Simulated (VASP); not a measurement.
# GaP (R3m) in VASP: notebook

GaP is run at these levels: PBE; tasks: single point.

Everything below comes from runs of VASP 6.6.1. Logs are shortened: lines on timing, memory, paths and dates and some standing lists are left out, and cuts for length are marked.

### 1 The cell of the first run

Symmetry: R3m, No. 160, trigonal system. The conventional cell has a = 3.931 Å, b = 3.931 Å, c = 9.364 Å, α = 90.00°, β = 90.00°, γ = 120.00°. Within 3.1 Å of Ga (site symmetry 3m) lie 4 P at 2.36 to 2.39 Å. P (site symmetry 3m) has 4 Ga at 2.36 to 2.39 Å within 3.1 Å.

### 2 Single point, PBE (epitaxial 111 strain +2.0%)

File INCAR:

```
SYSTEM = GaP
PREC = Accurate
ENCUT = 500
EDIFF = 1E-6
ISMEAR = 0
SIGMA = 0.01
LREAL = .FALSE.
LASPH = .TRUE.
NELM = 120
ALGO = Normal
ISIF = 2
LWAVE = .FALSE.
LCHARG = .FALSE.
GGA = PE
NBANDS = 16
GGA_COMPAT = .FALSE.
```

File KPOINTS:

```
Automatic mesh
0
G
  4 4 4
  0 0 0
```

File POSCAR:

```
GaP
1.0
   -0.0511634625      2.7287438107      2.7287438107
    2.7287438107     -0.0511634625      2.7287438107
    2.7287438107      2.7287438107     -0.0511634625
Ga P
1 1
Direct
   -0.0011616816     -0.0011616816     -0.0011616816
    0.2511616816      0.2511616816      0.2511616816
```

Potentials or basis: VASP PAW PBE potentials, release 64 (Ga_d, P).

The run is started by

```
$ cat potpaw_PBE.64/Ga_d/POTCAR potpaw_PBE.64/P/POTCAR > POTCAR
$ mpirun -np 1 vasp_std > vasp.out
```

OUTCAR:

```text
SYSTEM = GaP
   PREC = Accurate
   ENCUT = 500
   EDIFF = 1E-6
   ISMEAR = 0
   LREAL = .FALSE.
   LASPH = .TRUE.
   NELM = 120
   ISIF = 2
   GGA = PE

 ion  position               nearest neighbor table
   1  0.999  0.999  0.999-   2 2.36   2 2.39   2 2.39   2 2.39
   2  0.251  0.251  0.251-   1 2.36   1 2.39   1 2.39   1 2.39

  LATTYP: Found a trigonal (rhomboedric) cell.
 ALAT       =     3.8593656563
 COS(alpha) =     0.4811655991

  Lattice vectors:

 A1 = (  -0.0511634625,   2.7287438107,   2.7287438107)
 A2 = (   2.7287438107,  -0.0511634625,   2.7287438107)
 A3 = (   2.7287438107,   2.7287438107,  -0.0511634625)

Analysis of symmetry for initial positions (statically):
=====================================================================
 Subroutine PRICEL returns:
 Original cell was already a primitive cell.

 Routine SETGRP: Setting up the symmetry group for a
 trigonal (rhombohedral) supercell.

 Subroutine GETGRP returns: Found  6 space group operations
 (whereof  6 operations were pure point group operations)
 out of a pool of 12 trial point group operations.

The static configuration has the point symmetry C_3v.

Analysis of symmetry for dynamics (positions and initial velocities):
=====================================================================
 Subroutine PRICEL returns:
 Original cell was already a primitive cell.

 Routine SETGRP: Setting up the symmetry group for a
 trigonal (rhombohedral) supercell.

 Subroutine GETGRP returns: Found  6 space group operations
 (whereof  6 operations were pure point group operations)
 out of a pool of 12 trial point group operations.

The dynamic configuration has the point symmetry C_3v.

 Subroutine INISYM returns: Found  6 space group operations
 (whereof  6 operations are pure point group operations),
 and found     1 'primitive' translations

----------------------------------------------------------------------------------------

                                     Primitive cell

  volume of cell :      41.7794

  direct lattice vectors                    reciprocal lattice vectors
    -0.051163462  2.728743811  2.728743811    -0.178159966  0.181564263  0.181564263
     2.728743811 -0.051163462  2.728743811     0.181564263 -0.178159966  0.181564263
     2.728743811  2.728743811 -0.051163462     0.181564263  0.181564263 -0.178159966

  length of vectors
     3.859365656  3.859365656  3.859365656     0.312525418  0.312525418  0.312525418

  position of ions in fractional coordinates (direct lattice)
     0.998838318  0.998838318  0.998838318
     0.251161682  0.251161682  0.251161682

  ion indices of the primitive-cell ions
   primitive index   ion index
                 1           1
                 2           2

----------------------------------------------------------------------------------------

 KPOINTS: Automatic mesh

Automatic generation of k-mesh.
 Grid dimensions read from file:
 generate k-points for:    4    4    4

 Generating k-lattice:

  Cartesian coordinates                     Fractional coordinates (reciprocal lattice)
    -0.044539991  0.045391066  0.045391066     0.250000000  0.000000000  0.000000000
     0.045391066 -0.044539991  0.045391066     0.000000000  0.250000000  0.000000000
     0.045391066  0.045391066 -0.044539991     0.000000000  0.000000000  0.250000000

  Length of vectors
     0.078131354  0.078131354  0.078131354

  Shift w.r.t. Gamma in fractional coordinates (k-lattice)
     0.000000000  0.000000000  0.000000000

 Subroutine IBZKPT returns following result:
 ===========================================

 Found     13 irreducible k-points:

 Following reciprocal coordinates:
            Coordinates               Weight
  0.000000  0.000000  0.000000      1.000000
  0.250000 -0.000000 -0.000000      6.000000
  0.500000 -0.000000 -0.000000      3.000000
  0.250000  0.250000 -0.000000      6.000000
  0.500000  0.250000 -0.000000     12.000000
 -0.250000  0.250000  0.000000      6.000000
  0.500000  0.500000 -0.000000      3.000000
  0.250000  0.250000  0.250000      2.000000
  0.500000  0.250000  0.250000      6.000000
 -0.250000  0.250000  0.250000      6.000000
  0.500000  0.500000  0.250000      6.000000
 -0.250000  0.500000  0.250000      6.000000
  0.500000  0.500000  0.500000      1.000000
   k-points           NKPTS =     13   k-points in BZ     NKDIM =     13   number of bands    NBANDS=     16
   number of dos      NEDOS =    301   number of ions     NIONS =      2
   total plane-waves  NPLWV =  21952
   dimension x,y,z NGX =    28 NGY =   28 NGZ =   28
   dimension x,y,z NGXF=    56 NGYF=   56 NGZF=   56
   ions per type =               1   1
   NGX,Y,Z   is equivalent  to a cutoff of  12.06, 12.06, 12.06 a.u.
   NGXF,Y,Z  is equivalent  to a cutoff of  24.12, 24.12, 24.12 a.u.
 SYSTEM =  GaP
   PREC   = accura    normal or accurate (medium, high low for compatibility)
   ISTART =      0    job   : 0-new  1-cont  2-samecut
   ICHARG =      2    charge: 1-file 2-atom 10-const
   ISPIN  =      1    spin polarized calculation?
   LNONCOLLINEAR =      F non collinear calculations
   LSORBIT =      F    spin-orbit coupling
   LASPH  =      T    aspherical Exc in radial PAW
   ENCUT  =  500.0 eV  36.75 Ry    6.06 a.u.   7.04  7.04  7.04*2*pi/ulx,y,z
   NELM   =    120;   NELMIN=  2; NELMDL= -5     # of ELM steps
   EDIFF  = 0.1E-05   stopping-criterion for ELM
   LREAL  =      F    real-space projection
   EDIFFG = 0.1E-04   stopping-criterion for IOM
   NSW    =      0    number of steps for IOM
   IBRION =     -1    ionic relax: 0-MD 1-quasi-New 2-CG
   NFREE  =      0    steps in history (QN), initial steepest desc. (CG)
   ISIF   =      2    stress and relaxation
   ISYM   =      2    0-nonsym 1-usesym 2-fastsym
   POTIM  = 0.5000    time-step for ionic-motion
   TEBEG  =    0.0;   TEEND  =   0.0 temperature during run
   PSTRESS=    0.0 pullay stress
   NELECT =      18.0000    total number of electrons
   NUPDOWN=      -1.0000    fix difference up-down
   EMIN   =  10.00;   EMAX   =-10.00  energy-range for DOS
   EFERMI =   0.00;   METHOD = LEGACY
   ISMEAR =     0;   SIGMA  =   0.01  broadening in eV -4-tet -1-fermi 0-gaus
   EFERMI_NEDOS =   21; number of points for ismear=-14 and -15
   IALGO  =     38    algorithm
   IMIX   =      4    mixing-type and parameters
     AMIX     =   0.40;   BMIX     =  1.00
     AMIX_MAG =   1.60;   BMIX_MAG =  1.00
  volume/ion in A,a.u.               =      20.89       140.97
  Fermi-wavevector in a.u.,A,eV,Ry     =   1.236454  2.336560 20.800851  1.528819
  Thomas-Fermi vector in A             =   2.371062
   LORBIT       =      0    0 simple, 1 ext, 2 COOP (PROOUT), +10 PAW based schemes
   GGA     = PE    functional components
   LHFCALC =     F    Hartree Fock is set to
   AEXX    =    0.0000 exact exchange contribution
   IVDW    =     0    specifies the selected vdW correction
   LEPSILON=     F    determine dielectric tensor
   LRPA    =     F    only Hartree local field effects (RPA)
 non-spin polarized calculation
 Gauss-broadening in eV      SIGMA  =   0.01
  energy-cutoff  :      500.00
  volume of cell :       41.78
 maximum number of plane-waves:      1073
   NGX = 15   NGY = 15   NGZ = 15

 number of electron      18.0000004 magnetization

 Free energy of the ion-electron system (eV)
  ---------------------------------------------------
  ext. energy  EPLUGINS =         0.00000000
  ---------------------------------------------------
  free energy    TOTEN  =        -8.97987926 eV

  energy without entropy =       -8.97987926  energy(sigma->0) =       -8.97987926

 E-fermi :   4.5586     XC(G=0):  -9.6684

 val. band max:        4.5004390078   @ k =   0.0000   0.0000   0.0000
 cond. band min:       5.6719485122   @ k =   0.5000   0.5000   0.5000
 fundamental gap:      1.1715095044
 Fermi energy:         4.5585516673

 k-point     1 :       0.0000    0.0000    0.0000
  band No.  band energies     occupation
      1     -10.1703      2.00000
      2     -10.1686      2.00000
      3     -10.1686      2.00000
      4     -10.0802      2.00000
      5     -10.0802      2.00000
      6      -7.8844      2.00000
[... 8 lines left out ...]
     15      14.1061      0.00000
     16      14.1061      0.00000

 k-point     2 :       0.2500   -0.0000   -0.0000
  band No.  band energies     occupation
      1     -10.2047      2.00000
      2     -10.1570      2.00000
      3     -10.1559      2.00000
      4     -10.0799      2.00000
      5     -10.0782      2.00000
      6      -7.1526      2.00000
[... 8 lines left out ...]
     15      13.4781      0.00000
     16      14.2526      0.00000

 k-point     3 :       0.5000   -0.0000   -0.0000
  band No.  band energies     occupation
      1     -10.2365      2.00000
      2     -10.1480      2.00000
      3     -10.1470      2.00000
      4     -10.0758      2.00000
      5     -10.0720      2.00000
      6      -5.9543      2.00000
[... 8 lines left out ...]
     15      15.6827      0.00000
     16      16.0572      0.00000

 k-point     4 :       0.2500    0.2500   -0.0000
  band No.  band energies     occupation
      1     -10.2275      2.00000
      2     -10.1419      2.00000
      3     -10.1394      2.00000
      4     -10.0942      2.00000
      5     -10.0704      2.00000
      6      -6.8872      2.00000
[... 8 lines left out ...]
     15      15.0437      0.00000
     16      16.8427      0.00000

 k-point     5 :       0.5000    0.2500   -0.0000
  band No.  band energies     occupation
      1     -10.2497      2.00000
      2     -10.1329      2.00000
      3     -10.1288      2.00000
      4     -10.0935      2.00000
      5     -10.0683      2.00000
      6      -5.6204      2.00000
[... 8 lines left out ...]
     15      16.0502      0.00000
     16      17.3703      0.00000

 k-point     6 :      -0.2500    0.2500    0.0000
  band No.  band energies     occupation
      1     -10.2326      2.00000
      2     -10.1435      2.00000
      3     -10.1399      2.00000
      4     -10.0803      2.00000
      5     -10.0797      2.00000
      6      -6.1234      2.00000
[... 8 lines left out ...]
     15      15.0254      0.00000
     16      17.2444      0.00000

 k-point     7 :       0.5000    0.5000   -0.0000
  band No.  band energies     occupation
      1     -10.2730      2.00000
      2     -10.1135      2.00000
      3     -10.1106      2.00000
      4     -10.1089      2.00000
      5     -10.0605      2.00000
      6      -5.0500      2.00000
[... 8 lines left out ...]
     15      16.6886      0.00000
     16      17.2320      0.00000

 k-point     8 :       0.2500    0.2500    0.2500
  band No.  band energies     occupation
      1     -10.2109      2.00000
      2     -10.1542      2.00000
      3     -10.1542      2.00000
      4     -10.0788      2.00000
      5     -10.0788      2.00000
      6      -7.1025      2.00000
[... 8 lines left out ...]
     15      13.2405      0.00000
     16      14.0961      0.00000

 k-point     9 :       0.5000    0.2500    0.2500
  band No.  band energies     occupation
      1     -10.2371      2.00000
      2     -10.1431      2.00000
      3     -10.1377      2.00000
      4     -10.0822      2.00000
      5     -10.0768      2.00000
      6      -6.0437      2.00000
[... 8 lines left out ...]
     15      15.5089      0.00000
     16      17.6087      0.00000

 k-point    10 :      -0.2500    0.2500    0.2500
  band No.  band energies     occupation
      1     -10.2483      2.00000
      2     -10.1363      2.00000
      3     -10.1260      2.00000
      4     -10.0922      2.00000
      5     -10.0704      2.00000
      6      -5.6303      2.00000
[... 8 lines left out ...]
     15      15.7873      0.00000
     16      17.0954      0.00000

 k-point    11 :       0.5000    0.5000    0.2500
  band No.  band energies     occupation
      1     -10.2535      2.00000
      2     -10.1351      2.00000
      3     -10.1258      2.00000
      4     -10.0921      2.00000
      5     -10.0676      2.00000
      6      -5.5260      2.00000
[... 8 lines left out ...]
     15      16.2157      0.00000
     16      17.4156      0.00000

 k-point    12 :      -0.2500    0.5000    0.2500
  band No.  band energies     occupation
      1     -10.2551      2.00000
      2     -10.1351      2.00000
      3     -10.1153      2.00000
      4     -10.0935      2.00000
      5     -10.0720      2.00000
      6      -4.9691      2.00000
[... 8 lines left out ...]
     15      16.0837      0.00000
     16      17.8926      0.00000

 k-point    13 :       0.5000    0.5000    0.5000
  band No.  band energies     occupation
      1     -10.2470      2.00000
      2     -10.1451      2.00000
      3     -10.1451      2.00000
      4     -10.0719      2.00000
      5     -10.0719      2.00000
      6      -5.7909      2.00000
[... 8 lines left out ...]
     15      16.0591      0.00000
     16      16.0591      0.00000

------------------------ aborting loop because EDIFF is reached ----------------------------------------

  FORCE on cell =-STRESS in cart. coord.  units (eV):
  Direction    XX          YY          ZZ          XY          YZ          ZX
  --------------------------------------------------------------------------------------
  -------------------------------------------------------------------------------------
  Total        0.0613986      0.0613986      0.0613986      0.3110658      0.3110658      0.3110658
  in kB        2.3545428      2.3545428      2.3545428     11.9288923     11.9288923     11.9288923
  external PRESSURE =       2.3545428 kB  Pullay stress =       0.0000000 kB

 VOLUME and BASIS-vectors are now :
 -----------------------------------------------------------------------------
  energy-cutoff  :      500.00
  volume of cell :       41.78
      direct lattice vectors                 reciprocal lattice vectors
    -0.051163462  2.728743811  2.728743811    -0.178159966  0.181564263  0.181564263
     2.728743811 -0.051163462  2.728743811     0.181564263 -0.178159966  0.181564263
     2.728743811  2.728743811 -0.051163462     0.181564263  0.181564263 -0.178159966

 POSITION                                       TOTAL-FORCE (eV/Angst)
 -----------------------------------------------------------------------------------
      5.40004      5.40004      5.40004        -0.005231     -0.005231     -0.005231
      1.35786      1.35786      1.35786         0.005231      0.005231      0.005231
 -----------------------------------------------------------------------------------
    total drift:                               -0.000263     -0.000263     -0.000263

  FREE ENERGIE OF THE ION-ELECTRON SYSTEM (eV)
  ---------------------------------------------------
  free  energy   TOTEN  =        -8.9798792626 eV

  energy  without entropy=       -8.9798792626  energy(sigma->0) =       -8.97987926
```

Run time: 8.2 s. Hardware: 1 thread of AMD EPYC 9R45 (Zen 5), shared host; peak memory 0.12 GiB.

Results:

- Free energy: -8.9799 eV
- Pressure: 0.2 GPa
- Largest force: 0.009 eV/Å
- Band gap on the k mesh: 1.17 eV, indirect (least direct gap 1.41 eV)

Forces on the atoms (eV/Å):
```
Ga  -0.005 -0.005 -0.005
P    0.005  0.005  0.005
```

Levels at points of the mesh, in eV from the valence-band top:
| k point | band 5 | band 6 | band 7 | band 8 | band 9 | band 10 | band 11 | band 12 | band 13 | band 14 |
| --- | --- | --- | --- | --- | --- | --- | --- | --- | --- | --- |
| (0.00, 0.00, 0.00) | -14.58 | -12.38 | -0.18 | -0.18 | 0.00 | 1.41 | 3.64 | 3.64 | 4.00 | 8.55 |
| (0.50, 0.00, 0.00) | -14.57 | -10.45 | -6.61 | -1.20 | -1.10 | 1.53 | 4.56 | 4.70 | 8.12 | 10.49 |
| (0.50, 0.50, 0.00) | -14.56 | -9.55 | -6.75 | -2.81 | -2.59 | 1.48 | 1.80 | 10.08 | 10.24 | 10.87 |
| (0.50, 0.50, 0.50) | -14.57 | -10.29 | -6.55 | -1.32 | -1.32 | 1.17 | 4.45 | 4.45 | 7.96 | 10.69 |

Caveat: the k points lie up to 0.49 Å⁻¹ apart; the cell differs from its parent crystal (epitaxial 111 strain +2.0%). A k mesh can miss the band edges.

### 3 Single point, PBE (epitaxial 111 strain +3.0%)

Edit INCAR of step 2 so:

```diff
@@ -12,4 +12,6 @@
 LWAVE = .FALSE.
-LCHARG = .FALSE.
+LCHARG = .TRUE.
 GGA = PE
+LELF = .TRUE.
+LVHAR = .TRUE.
 NBANDS = 16
```

File KPOINTS:

```
regular mesh
0
G
  4 4 4
  0 0 0
```

File POSCAR:

```
GaP
1.0
   -0.0760030886      2.7311581774      2.7311581774
    2.7311581774     -0.0760030886      2.7311581774
    2.7311581774      2.7311581774     -0.0760030886
Ga P
1 1
Direct
   -0.0017104859     -0.0017104859     -0.0017104859
    0.2517104859      0.2517104859      0.2517104859
```

Potentials or basis: VASP PAW PBE potentials, release 64 (Ga_d, P).

The run is started by

```
$ cat potpaw_PBE.64/Ga_d/POTCAR potpaw_PBE.64/P/POTCAR > POTCAR
$ mpirun -np 1 vasp_std > vasp.out
```

It took 8.9 s on 1 thread of AMD EPYC 9R45 (Zen 5), shared host; peak memory 0.12 GiB.

Results (log left out):

- Free energy: -8.9685 eV
- Pressure: -0.9 GPa
- Largest force: 0.008 eV/Å
- Band gap on the k mesh: 0.96 eV, indirect (least direct gap 1.21 eV)

Forces in eV/Å, atoms in the order of the input:
```
Ga  -0.004 -0.004 -0.004
P    0.004  0.004  0.004
```

Stress tensor (GPa, compression positive):
```
-0.91  1.70  1.70
 1.70 -0.91  1.70
 1.70  1.70 -0.91
```

Levels at points of the mesh, in eV from the valence-band top:
| k point | band 7 | band 8 | band 9 | band 10 | band 11 | band 12 |
| --- | --- | --- | --- | --- | --- | --- |
| (0.00, 0.00, 0.00) | -0.24 | -0.24 | 0.00 | 1.21 | 3.56 | 3.56 |
| (0.50, 0.00, 0.00) | -6.57 | -1.21 | -1.08 | 1.47 | 4.51 | 4.72 |
| (0.50, 0.50, 0.00) | -6.72 | -2.84 | -2.53 | 1.40 | 1.85 | 9.80 |
| (0.50, 0.50, 0.50) | -6.49 | -1.40 | -1.40 | 0.96 | 4.35 | 4.35 |

Caveat: the k points lie up to 0.49 Å⁻¹ apart; the cell differs from its parent crystal (epitaxial 111 strain +3.0%). A k mesh can miss the band edges.

### 4 Single point, PBE (epitaxial 111 strain +4.0%)

File INCAR:

```
ALGO = Normal ; EDIFF = 1E-6
ENCUT = 500 ; GGA = PE
GGA_COMPAT = False ; ISIF = 2
ISMEAR = 0 ; LASPH = True
LCHARG = False ; LREAL = False
LWAVE = False ; NBANDS = 16
NELM = 120 ; PREC = Accurate
SIGMA = 0.01
```

File KPOINTS:

```
k-points
0
Gamma
  4 4 4
```

File POSCAR:

```
GaP
1.0
   -0.1005221630      2.7338930959      2.7338930959
    2.7338930959     -0.1005221630      2.7338930959
    2.7338930959      2.7338930959     -0.1005221630
Ga P
1 1
Direct
   -0.0021576819     -0.0021576819     -0.0021576819
    0.2521576819      0.2521576819      0.2521576819
```

The run is started by

```
$ cat potpaw_PBE.64/Ga_d/POTCAR potpaw_PBE.64/P/POTCAR > POTCAR
$ mpirun -np 1 vasp_std > vasp.out
```

Wall time 8.6 s (1 thread of AMD EPYC 9R45 (Zen 5), shared host); peak memory 0.12 GiB.

The run converged. Its results:

```
Free energy            : -8.9490 eV
Pressure               : -2.0 GPa
Largest force          : 0.018 eV/Å
Band gap on the k mesh : 0.78 eV, indirect (least direct gap 1.03 eV)
```

Forces in eV/Å, atoms in the order of the input:
```
Ga  -0.011 -0.011 -0.011
P    0.011  0.011  0.011
```

Stress tensor (GPa, compression positive):
```
-1.96  2.17  2.17
 2.17 -1.96  2.17
 2.17  2.17 -1.96
```

Levels at points of the mesh, in eV from the valence-band top:
| k point | band 7 | band 8 | band 9 | band 10 | band 11 | band 12 |
| --- | --- | --- | --- | --- | --- | --- |
| (0.00, 0.00, 0.00) | -0.29 | -0.29 | 0.00 | 1.03 | 3.49 | 3.49 |
| (0.50, 0.00, 0.00) | -6.52 | -1.20 | -1.05 | 1.43 | 4.47 | 4.76 |
| (0.50, 0.50, 0.00) | -6.67 | -2.86 | -2.46 | 1.34 | 1.90 | 9.53 |
| (0.50, 0.50, 0.50) | -6.42 | -1.45 | -1.45 | 0.78 | 4.27 | 4.27 |

Caveat: the k points lie up to 0.48 Å⁻¹ apart; the cell differs from its parent crystal (epitaxial 111 strain +4.0%). A k mesh can miss the band edges.

### 5 Overview

| cell | gap on the mesh (eV) | pressure (GPa) | largest force (eV/Å) |
| --- | --- | --- | --- |
| a = 3.859 Å, angles 61.2°, 2 atoms | 1.17 | 0.2 | 0.01 |
| a = 3.863 Å, angles 61.8°, 2 atoms | 0.96 | -0.9 | 0.01 |
| a = 3.868 Å, angles 62.4°, 2 atoms | 0.78 | -2.0 | 0.02 |

Alike in all rows: task single point; level PBE; potentials or basis VASP PAW PBE potentials, release 64 (Ga_d, P); no spin polarisation; k mesh 4 × 4 × 4; cutoff (eV) 500; smearing gaussian 0.01 eV.

Caveats: all runs use coarse meshes.

Total energies depend on the potentials used, so only differences within one code and one set of settings carry meaning.
